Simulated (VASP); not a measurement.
Set up this calculation in VASP 6.6.1, as the native input.

| Property | Result |
| --- | --- |
| Task | single point |
| Functional | PBEsol |
| Potentials or basis | VASP PAW PBE potentials, release 64 (Rh_pv) |
| Cutoff | 500 eV |
| k mesh | 18 × 18 × 18 |
| Occupations | fermi-dirac, width 0.08 eV |
| Spin | no spin polarisation |
| Dipole correction | no |
| Further INCAR settings | ALGO = Normal; EDIFF = 1e-06; NBANDS = 14 |

The structure of Rh lies in POSCAR:

```
Rh
1.0
    0.0000000000      1.8904322110      1.8904322110
    1.8904322110      0.0000000000      1.8904322110
    1.8904322110      1.8904322110      0.0000000000
Rh
1
Direct
    0.0000000000      0.0000000000      0.0000000000
```

The input as run:

INCAR

```
SYSTEM = Rh
ALGO = Normal ; EDIFF = 1E-6
ENCUT = 500 ; GGA = PS
GGA_COMPAT = .FALSE. ; ISIF = 2
ISMEAR = -1 ; LASPH = .TRUE.
LCHARG = .FALSE. ; LREAL = .FALSE.
LWAVE = .FALSE. ; NBANDS = 14
NELM = 120 ; PREC = Accurate
SIGMA = 0.08
```

KPOINTS

```
k-points
0
G
  18 18 18
  0 0 0
```

Potentials or basis: VASP PAW PBE potentials, release 64 (Rh_pv).

Command:

```console
$ cat potpaw_PBE.64/Rh_pv/POTCAR > POTCAR
$ mpirun -np 1 vasp_std > vasp.out
```

Results of the run:

```
Pressure               : 0.0 GPa
Band gap on the k mesh : zero (an odd number of electrons rules out a gap without spin polarisation)
```

Caveat: the PAW data sets were made with another functional, which shifts forces and pressure a little.

Run time: 22 s on 1 thread of Intel Xeon 8481C, with other jobs on the host, peak memory 0.15 GiB.
